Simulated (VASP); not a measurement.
A run of VASP 6.6.1 is set up as follows.

The input INCAR:

```
SYSTEM = Mn
  ALGO = Normal
  EDIFF = 1E-6
  ENCUT = 520
  GGA = RE
  ISIF = 2
  ISMEAR = -1
  LASPH = .True.
  LCHARG = .True.
  LELF = .True.
  LREAL = .False.
  LVHAR = .True.
  LWAVE = .False.
  NBANDS = 20
  NELM = 100
  PREC = Accurate
  SIGMA = 0.1
```

KPOINTS

```
k-points
0
Gamma
  16 16 9
  0 0 0
```

Contents of POSCAR:

```
Mn
1.0
    2.3912594681      0.0000000000      0.0000000000
   -1.1956297340      2.0708914464      0.0000000000
    0.0000000000      0.0000000000      3.8657247358
Mn
2
Direct
    0.3333333333      0.6666666667      0.2500000000
    0.6666666667      0.3333333333      0.7500000000
```

Potentials or basis: VASP PAW PBE potentials, release 64 (Mn_pv).

Run with:

```console
$ cat potpaw_PBE.64/Mn_pv/POTCAR > POTCAR
$ mpirun -np 1 vasp_std > vasp.out
```

Predict the pressure.

45.2 GPa.

What does it give for the band gap on the k mesh?

Zero (band 13 reaches 13.33 eV, above the bottom of band 14 at 11.02 eV).

Stress tensor (GPa, compression positive):
```
45.20  0.00  0.00
 0.00 45.20  0.00
 0.00  0.00 45.06
```

Caveat: the PAW data sets were made with another functional, which shifts forces and pressure a little; the run has no spin polarisation. Spin polarisation is off, so any magnetic state and its effect on volume and gap are missing.

The revPBE single point behind this (2 atoms in its input) took 26 s on one MPI rank of AMD EPYC 9R45 (Zen 5). The host was shared, so the time is rough.
